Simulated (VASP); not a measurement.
Write the native input for VASP 6.6.1 that does the following.

| Quantity | Value |
| --- | --- |
| Task | single point |
| Functional | PBE |
| Potentials or basis | VASP PAW PBE potentials, release 64 (S) |
| Cutoff | 520 eV |
| k mesh | 32 × 32 × 32 |
| Occupations | fermi-dirac, width 0.0612256 eV |
| Spin | no spin polarisation |
| Dipole correction | no |
| Further INCAR settings | ALGO = Normal; EDIFF = 1e-07; NBANDS = 13 |

The structure of S lies in POSCAR:

```
S
1.0
    0.0000000000      2.8371108977      2.8371108977
    2.8371108977      0.0000000000      2.8371108977
    2.8371108977      2.8371108977      0.0000000000
S
2
Direct
    0.0000000000      0.0000000000      0.0000000000
    0.2500000000      0.2500000000      0.2500000000
```

This isn't the form of S at room conditions, which is orthorhombic, of S8 rings.

The input as run:

INCAR

```
ALGO = Normal
EDIFF = 1E-7
ENCUT = 520
GGA = PE
ISIF = 2
ISMEAR = -1
LASPH = True
LCHARG = True
LELF = True
LREAL = False
LVHAR = True
LWAVE = False
NBANDS = 13
NELM = 80
PREC = Accurate
SIGMA = 0.06122561905347299
```

KPOINTS

```
k-points
0
Gamma
  32 32 32
```

Potentials or basis: VASP PAW PBE potentials, release 64 (S).

Command:

```console
$ cat potpaw_PBE.64/S/POTCAR > POTCAR
$ mpirun -np 1 vasp_std > vasp.out
```

It gave:

The pressure is 2.9 GPa and the band gap on the k mesh is zero (bands 6 and 7 overlap by 1.34 eV).

It took 13 min on 1 thread of Intel Xeon 8259CL (shared host), peak memory 0.48 GiB.
